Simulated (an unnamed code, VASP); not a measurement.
**Two plane-wave programs on Bi2Se3**

```
Bi Se
1.0
     2.05163    1.18451    9.31072
    -2.05163    1.18451    9.31072
     0.00000   -2.36902    9.31072
Bi Se
2 3
Direct
  0.40129 0.40129 0.40129
  0.59871 0.59871 0.59871
  0.00000 0.00000 0.00000
  0.20940 0.20940 0.20940
  0.79060 0.79060 0.79060
```

Alike in both runs: functional LDA; k mesh 12 × 12 × 12; occupations gaussian, width 0.1 eV; no spin polarisation.

The unnamed code relaxed the structure, and its values are those at the end. VASP's run is a single point on that final structure, the one shown.

|  | VASP | unnamed code |
| --- | --- | --- |
| version | VASP 6.6.1 | unnamed code |
| potentials or method | VASP PAW LDA potentials, release 64 (Bi_d, Se) | scalar-relativistic, plane waves, PAW |
| plane-wave cutoff (eV) | 520 | 420 |
| valence electrons in the cell | 48 | 78 |

VASP gave:

- gap on the k mesh at the Fermi level (eV): 0.04
- least direct gap on the mesh (eV): 0.04
- pressure (GPa): 0.2
- rms of the force components (eV/Å): 0.014

Task: Which values does the unnamed code return?

Result: gap on the k mesh at the Fermi level (eV): 0.03; least direct gap on the mesh (eV): 0.03; pressure (GPa): 0.0; rms of the force components (eV/Å): 0.001.

LDA's correlation is that of Perdew and Zunger in VASP and of Perdew and Wang (1992) in the unnamed code. VASP's potentials hold 48 valence electrons a cell and the unnamed code's 78, so a difference there can come from the potentials and not from the codes.

Neither program's run includes spin-orbit coupling.

How long it took:

- unnamed code: 150 s of wall time on 1 thread of an Intel Xeon at 2.7 GHz, started by `dft run input.yaml --threads 1 --pin off --max-ram 2560MiB --backend cpu --events-out ev --progress --plain --runs-dir out`.

Each run was timed once on a host shared with other jobs, which can slow it. The unnamed code's time covers its whole relaxation, of 2 steps. The unnamed code was a development build. These times show the scale of the cost.
